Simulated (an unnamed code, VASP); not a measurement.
**I in VASP and in the unnamed code**

```xyz
2
Lattice="-3.0045 3.0045 1.8100 3.0045 -3.0045 1.8100 3.0045 3.0045 -1.8100" Properties=species:S:1:pos:R:3 pbc="T T T"
I     0.0000   -1.5023   -0.4525
I     0.0000    1.5023    0.4525
```

Change from the starting cell: volume scaled by 0.75, LAPW.

Alike in both runs: task single point; functional PBE; k mesh 12 × 12 × 12; occupations fermi-dirac, width 0.1 eV; no spin polarisation.

|  | VASP | unnamed code |
| --- | --- | --- |
| version | VASP 6.6.1 | unnamed code |
| potentials or method | VASP PAW PBE potentials, release 64 (I), cutoff 520 eV | all-electron LAPW, scalar-relativistic |

```csv
,VASP,unnamed code,unnamed code less VASP
pressure (GPa),8.8,8.8,+0.06
"traceless stress, the component that is largest in VASP (GPa)",0.06,0.03,-0.023
```

The unnamed code ran all-electron here, and VASP with PAW potentials.

Spin-orbit coupling is off throughout.

How long it took:

|  | VASP | unnamed code |
| --- | --- | --- |
| wall time | not given | 40 s |
| run on | 1 core | 1 thread |
| processor | Intel Xeon Platinum 8259CL (Skylake/Cascade Lake) | Arm Neoverse V1 |
| launch command | `mpirun -np 1 vasp_std > vasp.out` | `dft run input.yaml --threads 1 --pin off --max-ram 2048MiB --backend cpu --events-out ev --progress --plain --runs-dir out` |

Each time is that of a single run on a shared host, so it is rough. A run may also have computed things that aren't shown. The unnamed code was a development build.
